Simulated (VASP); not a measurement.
# Zn in VASP: further runs

The runs below take Zn through single point, relaxation of cell and atoms, with PBEsol.

Everything below comes from runs of VASP 6.6.1. Logs are shortened: lines on timing, memory, paths and dates and some standing lists are left out, and cuts for length are marked.

## 1. The cell of the first run

Symmetry: R-3m, No. 166, trigonal system. Conventional cell: a = 7.309 Å, b = 7.309 Å, c = 12.927 Å, α = 90.00°, β = 90.00°, γ = 120.00°. Zn (site symmetry m) has 10 Zn at 2.47 to 3.39 Å within 3.4 Å. Zn (site symmetry m) has 7 Zn at 2.47 to 2.69 Å within 3.3 Å.

## 2. Single point, PBEsol

The input, INCAR:

```
SYSTEM = Zn
ALGO = Fast
EDIFF = 1E-7
ENCUT = 520
GGA = PS
ISIF = 2
ISMEAR = 0
LASPH = .TRUE.
LCHARG = .FALSE.
LREAL = .FALSE.
LUSENCCL = .FALSE.
LWAVE = .FALSE.
NBANDS = 84
NELM = 100
PREC = Accurate
SIGMA = 0.1
```

The input, KPOINTS:

```
k-points
0
G
  9 9 9
  0 0 0
```

The input, POSCAR:

```
Zn
1.0
    3.6544907219      2.1099212020      4.3088856517
   -3.6544907219      2.1099212020      4.3088856517
    0.0000000000     -4.2198424041      4.3088856517
Zn
12
Direct
    0.1412306541      0.4881654426      0.1412306541
    0.1412306541      0.1412306541      0.4881654426
    0.4881654426      0.1412306541      0.1412306541
    0.8587693459      0.5118345574      0.8587693459
    0.5118345574      0.8587693459      0.8587693459
    0.8587693459      0.8587693459      0.5118345574
    0.2765855468      0.7716444867      0.2765855468
    0.2765855468      0.2765855468      0.7716444867
    0.7716444867      0.2765855468      0.2765855468
    0.7234144532      0.2283555133      0.7234144532
    0.2283555133      0.7234144532      0.7234144532
    0.7234144532      0.7234144532      0.2283555133
```

Potentials or basis: VASP PAW PBE potentials, release 64 (Zn).

Started as:

```sh
> cat potpaw_PBE.64/Zn/POTCAR > POTCAR
> mpirun -np 1 vasp_std > vasp.out
```

OUTCAR:

```text
SYSTEM = Zn
   EDIFF = 1E-7
   ENCUT = 520
   GGA = PS
   ISIF = 2
   ISMEAR = 0
   LASPH = .TRUE.
   LREAL = .FALSE.
   NELM = 100
   PREC = Accurate

 ion  position               nearest neighbor table
   1  0.141  0.488  0.141-   7 2.47   2 2.54   3 2.54  11 2.54  12 2.54   4 2.67   9 2.69   8 2.69

   2  0.141  0.141  0.488-   8 2.47   3 2.54   1 2.54  10 2.54  11 2.54   6 2.67   7 2.69   9 2.69

   3  0.488  0.141  0.141-   9 2.47   2 2.54   1 2.54  10 2.54  12 2.54   5 2.67   7 2.69   8 2.69

   4  0.859  0.512  0.859-  10 2.47   6 2.54   5 2.54   9 2.54   8 2.54   1 2.67  11 2.69  12 2.69

   5  0.512  0.859  0.859-  11 2.47   6 2.54   4 2.54   7 2.54   8 2.54   3 2.67  10 2.69  12 2.69

   6  0.859  0.859  0.512-  12 2.47   5 2.54   4 2.54   9 2.54   7 2.54   2 2.67  11 2.69  10 2.69

   7  0.277  0.772  0.277-   1 2.47   6 2.54   5 2.54  12 2.58  11 2.58   3 2.69   2 2.69
   8  0.277  0.277  0.772-   2 2.47   4 2.54   5 2.54  10 2.58  11 2.58   1 2.69   3 2.69
   9  0.772  0.277  0.277-   3 2.47   6 2.54   4 2.54  12 2.58  10 2.58   1 2.69   2 2.69
  10  0.723  0.228  0.723-   4 2.47   2 2.54   3 2.54   8 2.58   9 2.58   5 2.69   6 2.69
  11  0.228  0.723  0.723-   5 2.47   2 2.54   1 2.54   8 2.58   7 2.58   4 2.69   6 2.69
  12  0.723  0.723  0.228-   6 2.47   3 2.54   1 2.54   7 2.58   9 2.58   5 2.69   4 2.69

  LATTYP: Found a trigonal (rhomboedric) cell.
 ALAT       =     6.0310501137
 COS(alpha) =     0.2656588782

  Lattice vectors:

 A1 = (   3.6544907219,   2.1099212020,   4.3088856517)
 A2 = (  -3.6544907219,   2.1099212020,   4.3088856517)
 A3 = (   0.0000000000,  -4.2198424041,   4.3088856517)

Analysis of symmetry for initial positions (statically):
=====================================================================
 Subroutine PRICEL returns:
 Original cell was already a primitive cell.

 Routine SETGRP: Setting up the symmetry group for a
 trigonal (rhombohedral) supercell.

 Subroutine GETGRP returns: Found 12 space group operations
 (whereof 12 operations were pure point group operations)
 out of a pool of 12 trial point group operations.

The static configuration has the point symmetry D_3d.

Analysis of symmetry for dynamics (positions and initial velocities):
=====================================================================
 Subroutine PRICEL returns:
 Original cell was already a primitive cell.

 Routine SETGRP: Setting up the symmetry group for a
 trigonal (rhombohedral) supercell.

 Subroutine GETGRP returns: Found 12 space group operations
 (whereof 12 operations were pure point group operations)
 out of a pool of 12 trial point group operations.

The dynamic configuration has the point symmetry D_3d.

 Subroutine INISYM returns: Found 12 space group operations
 (whereof 12 operations are pure point group operations),
 and found     1 'primitive' translations

----------------------------------------------------------------------------------------

                                     Primitive cell

  volume of cell :     199.3468

  direct lattice vectors                    reciprocal lattice vectors
     3.654490722  2.109921202  4.308885652     0.136817969  0.078991892  0.077359522
    -3.654490722  2.109921202  4.308885652    -0.136817969  0.078991892  0.077359522
     0.000000000 -4.219842404  4.308885652     0.000000000 -0.157983783  0.077359522

  length of vectors
     6.031050114  6.031050114  6.031050114     0.175907280  0.175907280  0.175907280

  position of ions in fractional coordinates (direct lattice)
     0.141230654  0.488165443  0.141230654
     0.141230654  0.141230654  0.488165443
     0.488165443  0.141230654  0.141230654
     0.858769346  0.511834557  0.858769346
     0.511834557  0.858769346  0.858769346
     0.858769346  0.858769346  0.511834557
     0.276585547  0.771644487  0.276585547
     0.276585547  0.276585547  0.771644487
     0.771644487  0.276585547  0.276585547
     0.723414453  0.228355513  0.723414453
     0.228355513  0.723414453  0.723414453
     0.723414453  0.723414453  0.228355513

  ion indices of the primitive-cell ions
   primitive index   ion index
                 1           1
                 2           2
                 3           3
                 4           4
                 5           5
                 6           6
                 7           7
                 8           8
                 9           9
                10          10
                11          11
                12          12

----------------------------------------------------------------------------------------

 KPOINTS: k-points

Automatic generation of k-mesh.
 Grid dimensions read from file:
 generate k-points for:    9    9    9

 Generating k-lattice:

  Cartesian coordinates                     Fractional coordinates (reciprocal lattice)
     0.015201997  0.008776877  0.008595502     0.111111111 -0.000000000  0.000000000
    -0.015201997  0.008776877  0.008595502    -0.000000000  0.111111111  0.000000000
     0.000000000 -0.017553754  0.008595502     0.000000000  0.000000000  0.111111111

  Length of vectors
     0.019545253  0.019545253  0.019545253

  Shift w.r.t. Gamma in fractional coordinates (k-lattice)
     0.000000000  0.000000000  0.000000000

 Subroutine IBZKPT returns following result:
 ===========================================

 Found     85 irreducible k-points:

 Following reciprocal coordinates:
            Coordinates               Weight
  0.000000  0.000000  0.000000      1.000000
  0.111111  0.000000  0.000000      6.000000
  0.222222  0.000000  0.000000      6.000000
  0.333333  0.000000  0.000000      6.000000
  0.444444  0.000000  0.000000      6.000000
  0.111111  0.111111  0.000000      6.000000
[... 16 lines left out ...]
 -0.333333  0.333333  0.000000      6.000000
  0.444444  0.444444  0.000000      6.000000
 [... further k-points ...]
   k-points           NKPTS =     85   k-points in BZ     NKDIM =     85   number of bands    NBANDS=     84
   number of dos      NEDOS =    301   number of ions     NIONS =     12
   total plane-waves  NPLWV = 110592
   dimension x,y,z NGX =    48 NGY =   48 NGZ =   48
   dimension x,y,z NGXF=    96 NGYF=   96 NGZF=   96
   ions per type =              12
   NGX,Y,Z   is equivalent  to a cutoff of  13.23, 13.23, 13.23 a.u.
   NGXF,Y,Z  is equivalent  to a cutoff of  26.46, 26.46, 26.46 a.u.
 SYSTEM =  Zn
   PREC   = accura    normal or accurate (medium, high low for compatibility)
   ISTART =      0    job   : 0-new  1-cont  2-samecut
   ICHARG =      2    charge: 1-file 2-atom 10-const
   ISPIN  =      1    spin polarized calculation?
   LNONCOLLINEAR =      F non collinear calculations
   LSORBIT =      F    spin-orbit coupling
   LASPH  =      T    aspherical Exc in radial PAW
   ENCUT  =  520.0 eV  38.22 Ry    6.18 a.u.  11.21 11.21 11.21*2*pi/ulx,y,z
   NELM   =    100;   NELMIN=  2; NELMDL= -5     # of ELM steps
   EDIFF  = 0.1E-06   stopping-criterion for ELM
   LREAL  =      F    real-space projection
   EDIFFG = 0.1E-05   stopping-criterion for IOM
   NSW    =      0    number of steps for IOM
   IBRION =     -1    ionic relax: 0-MD 1-quasi-New 2-CG
   NFREE  =      0    steps in history (QN), initial steepest desc. (CG)
   ISIF   =      2    stress and relaxation
   ISYM   =      2    0-nonsym 1-usesym 2-fastsym
   POTIM  = 0.5000    time-step for ionic-motion
   TEBEG  =    0.0;   TEEND  =   0.0 temperature during run
   PSTRESS=    0.0 pullay stress
   NELECT =     144.0000    total number of electrons
   NUPDOWN=      -1.0000    fix difference up-down
   EMIN   =  10.00;   EMAX   =-10.00  energy-range for DOS
   EFERMI =   0.00;   METHOD = LEGACY
   ISMEAR =     0;   SIGMA  =   0.10  broadening in eV -4-tet -1-fermi 0-gaus
   EFERMI_NEDOS =   21; number of points for ismear=-14 and -15
   IALGO  =     68    algorithm
   IMIX   =      4    mixing-type and parameters
     AMIX     =   0.40;   BMIX     =  1.00
     AMIX_MAG =   1.60;   BMIX_MAG =  1.00
  volume/ion in A,a.u.               =      16.61       112.10
  Fermi-wavevector in a.u.,A,eV,Ry     =   1.468901  2.775821 29.356888  2.157670
  Thomas-Fermi vector in A             =   2.584343
   LORBIT       =      0    0 simple, 1 ext, 2 COOP (PROOUT), +10 PAW based schemes
   GGA     = PS    functional components
   LHFCALC =     F    Hartree Fock is set to
   AEXX    =    0.0000 exact exchange contribution
   IVDW    =     0    specifies the selected vdW correction
   LEPSILON=     F    determine dielectric tensor
   LRPA    =     F    only Hartree local field effects (RPA)
 non-spin polarized calculation
 RMM-DIIS sequential band-by-band and
 Gauss-broadening in eV      SIGMA  =   0.10
  energy-cutoff  :      520.00
  volume of cell :      199.35
 maximum number of plane-waves:      5395
 NGX is ok and might be reduce to    48
   NGX = 23   NGY = 23   NGZ = 23

 number of electron     143.9999963 magnetization

 Free energy of the ion-electron system (eV)
  ---------------------------------------------------
  ext. energy  EPLUGINS =         0.00000000
  ---------------------------------------------------
  free energy    TOTEN  =       -16.70792678 eV

  energy without entropy =      -16.68780993  energy(sigma->0) =      -16.69786835

 E-fermi :   2.1481     XC(G=0): -11.1046

 val. band max:        2.1464137465   @ k =  -0.4444   0.4444   0.1111
 cond. band min:       2.1485691970   @ k =  -0.2222   0.1111   0.0000
 fundamental gap:      0.0021554504
 Fermi energy:         2.1480536792

 k-point     1 :       0.0000    0.0000    0.0000
  band No.  band energies     occupation
      1      -7.7837      2.00000
      2      -6.2150      2.00000
      3      -6.2150      2.00000
      4      -6.1158      2.00000
      5      -6.1158      2.00000
      6      -6.0268      2.00000
[... 76 lines left out ...]
     83       8.3150      0.00000
     84       9.4124      0.00000

 k-point     2 :       0.1111    0.0000    0.0000
  band No.  band energies     occupation
      1      -7.7296      2.00000
      2      -6.2267      2.00000
      3      -6.2042      2.00000
      4      -6.1150      2.00000
      5      -6.1147      2.00000
      6      -6.0303      2.00000
[... 1903 lines left out ...]
     83       6.6245      0.00000
     84       7.3663      0.00000

 k-point    24 :       0.4444    0.4444    0.0000
  band No.  band energies     occupation
      1      -6.6655      2.00000
      2      -6.3097      2.00000
      3      -6.2656      2.00000
      4      -6.2124      2.00000
      5      -6.0850      2.00000
      6      -6.0461      2.00000
[... 76 lines left out ...]
     83       6.4986      0.00000
     84       7.7896      0.00000

 [... further k-points ...]

------------------------ aborting loop because EDIFF is reached ----------------------------------------

  FORCE on cell =-STRESS in cart. coord.  units (eV):
  Direction    XX          YY          ZZ          XY          YZ          ZX
  --------------------------------------------------------------------------------------
  -------------------------------------------------------------------------------------
  Total        0.4123400      0.4123400      0.4852604      0.0000000     -0.0000000      0.0000000
  in kB        3.3140320      3.3140320      3.9001036      0.0000000     -0.0000000      0.0000000
  external PRESSURE =       3.5093892 kB  Pullay stress =       0.0000000 kB

 VOLUME and BASIS-vectors are now :
 -----------------------------------------------------------------------------
  energy-cutoff  :      520.00
  volume of cell :      199.35
      direct lattice vectors                 reciprocal lattice vectors
     3.654490722  2.109921202  4.308885652     0.136817969  0.078991892  0.077359522
    -3.654490722  2.109921202  4.308885652    -0.136817969  0.078991892  0.077359522
     0.000000000 -4.219842404  4.308885652     0.000000000 -0.157983783  0.077359522

 POSITION                                       TOTAL-FORCE (eV/Angst)
 -----------------------------------------------------------------------------------
     -1.26787      0.73201      3.32054         0.002450     -0.001414      0.002860
      0.00000     -1.46401      3.32054        -0.000000      0.002829      0.002860
      1.26787      0.73201      3.32054        -0.002450     -0.001414      0.002860
      1.26787     -0.73201      9.60611        -0.002450      0.001414     -0.002860
     -1.26787     -0.73201      9.60611         0.002450      0.001414     -0.002860
      0.00000      1.46401      9.60611        -0.000000     -0.002829     -0.002860
     -1.80919      1.04454      5.70848         0.001882     -0.001087     -0.000858
      0.00000     -2.08907      5.70848        -0.000000      0.002173     -0.000858
      1.80919      1.04454      5.70848        -0.001882     -0.001087     -0.000858
      1.80919     -1.04454      7.21818        -0.001882      0.001087      0.000858
     -1.80919     -1.04454      7.21818         0.001882      0.001087      0.000858
      0.00000      2.08907      7.21818        -0.000000     -0.002173      0.000858
 -----------------------------------------------------------------------------------
    total drift:                               -0.000000     -0.000000      0.000000

  FREE ENERGIE OF THE ION-ELECTRON SYSTEM (eV)
  ---------------------------------------------------
  free  energy   TOTEN  =       -16.7079267751 eV

  energy  without entropy=      -16.6878099319  energy(sigma->0) =      -16.69786835
```

Run time: 15 min. Hardware: 1 × NVIDIA H100 80GB with 1 thread of AMD EPYC 7R13 (Zen 3), shared host; peak memory 2 GiB.

What came out:

* Free energy: -16.7079 eV
* Pressure: 0.4 GPa
* Largest force: 0.004 eV/Å
* Band gap on the k mesh: zero (bands 72 and 73 overlap by 2.91 eV)

Forces in eV/Å, atoms in the order of the input:
```
Zn   0.002 -0.001  0.003
Zn   0.000  0.003  0.003
Zn  -0.002 -0.001  0.003
Zn  -0.002  0.001 -0.003
Zn   0.002  0.001 -0.003
Zn   0.000 -0.003 -0.003
Zn   0.002 -0.001 -0.001
Zn   0.000  0.002 -0.001
Zn  -0.002 -0.001 -0.001
Zn  -0.002  0.001  0.001
Zn   0.002  0.001  0.001
Zn   0.000 -0.002  0.001
```

Caveat: the PAW data sets were made with another functional, which shifts forces and pressure a little.

(Part 1 of 3 ends here.)

The gap in the log of VASP goes by the Fermi energy; the results here count the filled bands.